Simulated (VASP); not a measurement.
# NaOsC2N2 (C2/c) in VASP: single point with PBEsol

Aim: the single point of NaOsC2N2 with PBEsol.

Program: VASP 6.6.1. These are calculated values, not measurements. Logs are shortened: lines on timing, memory, paths and dates and some standing lists are left out, and cuts for length are marked.

## Step 1: The cell of the first run

The structure is monoclinic, space group C2/c (No. 15). The conventional cell has a = 6.468 Å, b = 3.651 Å, c = 17.072 Å, α = 90.00°, β = 92.05°, γ = 90.00°. Within 3.3 Å of Na (site symmetry 2) lie 6 N at 2.43 to 2.45 Å and 6 C at 3.00 to 3.27 Å. C (site symmetry 1) has 1 N at 1.18 Å within 1.6 Å. Os (site symmetry -1) has 2 C at 1.97 Å within 2.6 Å. Within 1.6 Å of N (site symmetry 1) lie 1 C at 1.18 Å.

## Step 2: Single point, PBEsol

The input, INCAR:

```
  PREC = Accurate
  ENCUT = 600
  EDIFF = 1E-6
  ISMEAR = -1
  SIGMA = 0.1
  LREAL = F
  LASPH = T
  NELM = 120
  ALGO = Normal
  ISIF = 2
  LWAVE = F
  LCHARG = F
  GGA = PS
  NBANDS = 45
  GGA_COMPAT = F
```

The input, KPOINTS:

```
Automatic mesh
0
Gamma
  6 6 1
```

The input, POSCAR:

```
NaOsC2N2
1.0
   -0.0000002851      3.6513400100     -0.0000000102
    3.2340434225     -1.8256697525      0.0000000051
    0.6106790500      0.0000000000    -17.0608105200
Na C Os N
2 4 2 4
Direct
    0.7563033910      0.0000000000      0.2500000000
    0.2436966090      0.0000000000      0.7500000000
    0.9431451960      0.3942698486      0.8869760138
    0.5488753474      0.6057301514      0.6130239862
    0.0568548040      0.6057301514      0.1130239862
    0.4511246526      0.3942698486      0.3869760138
    0.5000000000      0.5000000000      0.5000000000
    0.0000000000      0.5000000000      0.0000000000
    0.9048631199      0.3229527858      0.8197062105
    0.5819103340      0.6770472142      0.6802937895
    0.0951368801      0.6770472142      0.1802937895
    0.4180896660      0.3229527858      0.3197062105
```

Potentials or basis: VASP PAW PBE potentials, release 64 (Na_pv, C, Os, N).

Started as:

```console
> cat potpaw_PBE.64/Na_pv/POTCAR potpaw_PBE.64/C/POTCAR potpaw_PBE.64/Os/POTCAR potpaw_PBE.64/N/POTCAR > POTCAR
> mpirun -np 1 vasp_std > vasp.out
```

OUTCAR:

```text
PREC = Accurate
   ENCUT = 600
   EDIFF = 1E-6
   ISMEAR = -1
   LREAL = F
   LASPH = T
   NELM = 120
   ISIF = 2
   GGA = PS

 ion  position               nearest neighbor table
   1  0.756  0.000  0.250-
   2  0.244  0.000  0.750-
   3  0.943  0.394  0.887-   9 1.18   8 1.97
   4  0.549  0.606  0.613-  10 1.18   7 1.97
   5  0.057  0.606  0.113-  11 1.18   8 1.97
   6  0.451  0.394  0.387-  12 1.18   7 1.97
   7  0.500  0.500  0.500-   4 1.97   6 1.97
   8  0.000  0.500  0.000-   3 1.97   5 1.97
   9  0.905  0.323  0.820-   3 1.18
  10  0.582  0.677  0.680-   4 1.18
  11  0.095  0.677  0.180-   5 1.18
  12  0.418  0.323  0.320-   6 1.18

  LATTYP: Found a base centered monoclinic cell.
 ALAT       =     6.4680865599
 B/A-ratio  =     0.5645162563
 C/A-ratio  =     2.6393797091
 COS(beta)  =    -0.0357713495

  Lattice vectors:

 A1 = (  -3.2340431374,  -1.8256702575,   0.0000000051)
 A2 = (  -3.2340434225,   1.8256697525,  -0.0000000051)
 A3 = (   0.6106790500,   0.0000000000, -17.0608105200)

Analysis of symmetry for initial positions (statically):
=====================================================================
 Subroutine PRICEL returns:
 Original cell was already a primitive cell.

 Routine SETGRP: Setting up the symmetry group for a
 base centered monoclinic supercell.

 Subroutine GETGRP returns: Found  4 space group operations
 (whereof  2 operations were pure point group operations)
 out of a pool of  4 trial point group operations.

The static configuration has the point symmetry S_2 .
 The point group associated with its full space group is C_2h.

Analysis of symmetry for dynamics (positions and initial velocities):
=====================================================================
 Subroutine PRICEL returns:
 Original cell was already a primitive cell.

 Routine SETGRP: Setting up the symmetry group for a
 base centered monoclinic supercell.

 Subroutine GETGRP returns: Found  4 space group operations
 (whereof  2 operations were pure point group operations)
 out of a pool of  4 trial point group operations.

The dynamic configuration has the point symmetry S_2 .
 The point group associated with its full space group is C_2h.

[... 111 lines left out ...]
   NFREE  =      0    steps in history (QN), initial steepest desc. (CG)
   ISIF   =      2    stress and relaxation
   ISYM   =      2    0-nonsym 1-usesym 2-fastsym
   POTIM  = 0.5000    time-step for ionic-motion
   TEBEG  =    0.0;   TEEND  =   0.0 temperature during run
   PSTRESS=    0.0 pullay stress
   NELECT =      66.0000    total number of electrons
   NUPDOWN=      -1.0000    fix difference up-down
   EMIN   =  10.00;   EMAX   =-10.00  energy-range for DOS
   EFERMI =   0.00;   METHOD = LEGACY
   ISMEAR =    -1;   SIGMA  =   0.10  broadening in eV -4-tet -1-fermi 0-gaus
   EFERMI_NEDOS =   21; number of points for ismear=-14 and -15
   IALGO  =     38    algorithm
   IMIX   =      4    mixing-type and parameters
     AMIX     =   0.40;   BMIX     =  1.00
     AMIX_MAG =   1.60;   BMIX_MAG =  1.00
  volume/ion in A,a.u.               =      16.79       113.30
  Fermi-wavevector in a.u.,A,eV,Ry     =   1.128557  2.132664 17.328941  1.273641
  Thomas-Fermi vector in A             =   2.265248
   LORBIT       =      0    0 simple, 1 ext, 2 COOP (PROOUT), +10 PAW based schemes
   GGA     = PS    functional components
   LHFCALC =     F    Hartree Fock is set to
   AEXX    =    0.0000 exact exchange contribution
   IVDW    =     0    specifies the selected vdW correction
   LEPSILON=     F    determine dielectric tensor
   LRPA    =     F    only Hartree local field effects (RPA)
 non-spin polarized calculation
  energy-cutoff  :      600.00
  volume of cell :      201.46
 maximum number of plane-waves:      6773
 NGX is ok and might be reduce to    30

 number of electron      66.0000017 magnetization

 Free energy of the ion-electron system (eV)
  ---------------------------------------------------
  ext. energy  EPLUGINS =         0.00000000
  ---------------------------------------------------
  free energy    TOTEN  =       -91.08450295 eV

  energy without entropy =      -90.60570854  energy(sigma->0) =      -90.84510574

 E-fermi :  -0.2570     XC(G=0):  -9.0058

 val. band max:       -0.2665610069   @ k =   0.0000   0.3333   0.0000
 cond. band min:      -0.2172890743   @ k =   0.1667  -0.0000  -0.0000
 fundamental gap:      0.0492719327
 Fermi energy:        -0.2570159931

 k-point     1 :       0.0000    0.0000    0.0000
  band No.  band energies     occupation
      1     -21.2045      2.00000
      2     -21.2045      2.00000
      3     -21.1313      2.00000
      4     -21.1313      2.00000
      5     -21.1158      2.00000
      6     -21.1158      2.00000
[... 613 lines left out ...]
     44       6.5031      0.00000
     45       6.5903      0.00000

------------------------ aborting loop because EDIFF is reached ----------------------------------------

  FORCE on cell =-STRESS in cart. coord.  units (eV):
  Direction    XX          YY          ZZ          XY          YZ          ZX
  --------------------------------------------------------------------------------------
  -------------------------------------------------------------------------------------
  Total       -9.8529145    -11.0424636      8.3800336      0.0000001      0.0000000     -0.2450734
  in kB      -78.3569516    -87.8170398     66.6436196      0.0000007      0.0000003     -1.9489876
  external PRESSURE =     -33.1767906 kB  Pullay stress =       0.0000000 kB

 VOLUME and BASIS-vectors are now :
 -----------------------------------------------------------------------------
  energy-cutoff  :      600.00
  volume of cell :      201.46
      direct lattice vectors                 reciprocal lattice vectors
    -0.000000285  3.651340010 -0.000000010     0.154605207  0.273872069  0.005533979
     3.234043423 -1.825669753  0.000000005     0.309210457  0.000000024  0.011067959
     0.610679050  0.000000000-17.060810520     0.000000000 -0.000000000 -0.058613862

 POSITION                                       TOTAL-FORCE (eV/Angst)
 -----------------------------------------------------------------------------------
      0.15267      2.76152     -4.26520         0.000000     -0.000087      0.000000
      0.45801      0.88982    -12.79561        -0.000000      0.000087     -0.000000
      1.81674      2.72394    -15.13253         0.058619      0.002353     -0.257319
      2.33332      0.89827    -10.45869        -0.058619      0.002353      0.257319
      2.02798     -0.89827     -1.92828        -0.058619     -0.002353      0.257319
      1.51140      0.92740     -6.60212         0.058619     -0.002353     -0.257319
      1.92236      0.91284     -8.53041         0.000000      0.000000     -0.000000
      1.61702     -0.91283      0.00000         0.000000      0.000000      0.000000
      1.54502      2.71436    -13.98485        -0.078038     -0.002508      0.324320
      2.60504      0.88869    -11.60636         0.078038     -0.002508     -0.324320
      2.29970     -0.88869     -3.07596         0.078038      0.002508     -0.324320
      1.23968      0.93698     -5.45445        -0.078038      0.002508      0.324320
 -----------------------------------------------------------------------------------
    total drift:                               -0.000000     -0.000000     -0.000000

  FREE ENERGIE OF THE ION-ELECTRON SYSTEM (eV)
  ---------------------------------------------------
  free  energy   TOTEN  =       -91.0845029515 eV

  energy  without entropy=      -90.6057085356  energy(sigma->0) =      -90.84510574
```

It took 5.6 min on 1 thread of Intel Xeon 8481C, shared host; peak memory 0.43 GiB.

What came out:

- Free energy: -91.0845 eV
- Pressure: -3.3 GPa
- Largest force: 0.334 eV/Å
- Band gap on the k mesh: zero (bands 33 and 34 overlap by 0.92 eV)

Forces in eV/Å, atoms in the order of the input:
```
Na   0.000  0.000  0.000
Na   0.000  0.000  0.000
C    0.059  0.002 -0.257
C   -0.059  0.002  0.257
C   -0.059 -0.002  0.257
C    0.059 -0.002 -0.257
Os   0.000  0.000  0.000
Os   0.000  0.000  0.000
N   -0.078 -0.003  0.324
N    0.078 -0.003 -0.324
N    0.078  0.003 -0.324
N   -0.078  0.003  0.324
```

Stress tensor (GPa, compression positive):
```
-7.84  0.00 -0.19
 0.00 -8.78  0.00
-0.19  0.00  6.66
```

Levels at points of the mesh, in eV from the Fermi level:
```tsv
k point	band 30	band 31	band 32	band 33	band 34	band 35	band 36	band 37	band 38	band 39
(0.00, 0.00, 0.00)	-0.49	-0.38	-0.37	-0.04	0.05	0.07	0.16	5.11	5.34	5.47
(0.50, 0.00, 0.00)	-0.60	-0.11	-0.10	0.62	0.62	1.72	1.72	2.02	2.03	4.89
(0.00, 0.50, 0.00)	-0.52	-0.06	0.04	0.60	0.60	1.58	1.59	2.09	2.12	4.99
```

Caveat: the k points lie up to 0.37 Å⁻¹ apart, too coarse for converged energies and pressures of a metal; the PAW data sets were made with another functional, which shifts forces and pressure a little; spin-orbit coupling is left out, which moves the levels of the heavy elements.

The gap in the log of VASP goes by the Fermi energy; the results here count the filled bands.